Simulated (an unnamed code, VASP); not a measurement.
## Zn: VASP beside the unnamed code

The input INCAR:

```
PREC = Accurate
ENCUT = 600
EDIFF = 1E-7
ISMEAR = 0
SIGMA = 0.1
LREAL = False
LASPH = True
NELM = 60
ALGO = Normal
ISIF = 3
LWAVE = False
LCHARG = False
GGA = PS
IBRION = 2
NSW = 90
EDIFFG = -0.04
```

Contents of KPOINTS:

```
Automatic mesh
0
Gamma
  6 6 6
```

Contents of POSCAR:

```
Zn
1.0
    1.4671859615      0.8470802098      7.0908176894
   -1.4671859615      0.8470802098      7.0908176894
    0.0000000000     -1.6941604196      7.0908176894
Zn
3
Direct
    0.0000000000      0.0000000000      0.0000000000
    0.2222200000      0.2222200000      0.2222200000
    0.7777800000      0.7777800000      0.7777800000
```

Input for the unnamed code:

```yaml
crystal:
  lattice:
    - [1.4671859615, 0.8470802098, 7.0908176894]
    - [-1.4671859615, 0.8470802098, 7.0908176894]
    - [0.0, -1.6941604196, 7.0908176894]
  atoms:
    - { symbol: Zn, position: [0.0, 0.0, 0.0] }
    - { symbol: Zn, position: [0.22222, 0.22222, 0.22222] }
    - { symbol: Zn, position: [0.77778, 0.77778, 0.77778] }
basis:
  ecutwfc: 420
kpoints:
  mp_grid: { grid: [6, 6, 6] }
hamiltonian:
  xc: pbesol
scf:
  occupations: { method: gaussian, width: 0.1 }
  lower_state_search: "off"
output:
  forces: true
  stress: true
  eigenvalues: true
relax:
  adjacent_minimum: "off"
  f_tol: 0.04
  max_steps: 70
  cell: { stress_tol: 0.4 }
```

Alike in both runs: task relaxation of cell and atoms; functional PBEsol; k mesh 6 × 6 × 6; occupations gaussian, width 0.1 eV; no spin polarisation.

|  | VASP | unnamed code |
| --- | --- | --- |
| version | VASP 6.6.1 | unnamed code |
| potentials or method | VASP PAW PBE potentials, release 64 (Zn), cutoff 600 eV | scalar-relativistic, plane waves, PAW |
| valence electrons in the cell | 36 | 36 |

|  | VASP | unnamed code | unnamed code less VASP |
| --- | --- | --- | --- |
| gap on the k mesh at the Fermi level, each at its own relaxed structure (eV) | none | none | - |
| relaxed volume (Å³/atom) | 14.17 | 14.09 | -0.074 |
| relaxed cell length with the largest relative difference (Å) | 6.359 | 6.336 | -0.0229 |

VASP's potentials were made for PBE, not for PBEsol. A gap of «none» marks a metal or a gap that the smearing closes.

The k mesh is coarse, so the values compare programs but aren't converged. Noted on VASP's run: the volume moved by over 15 %.
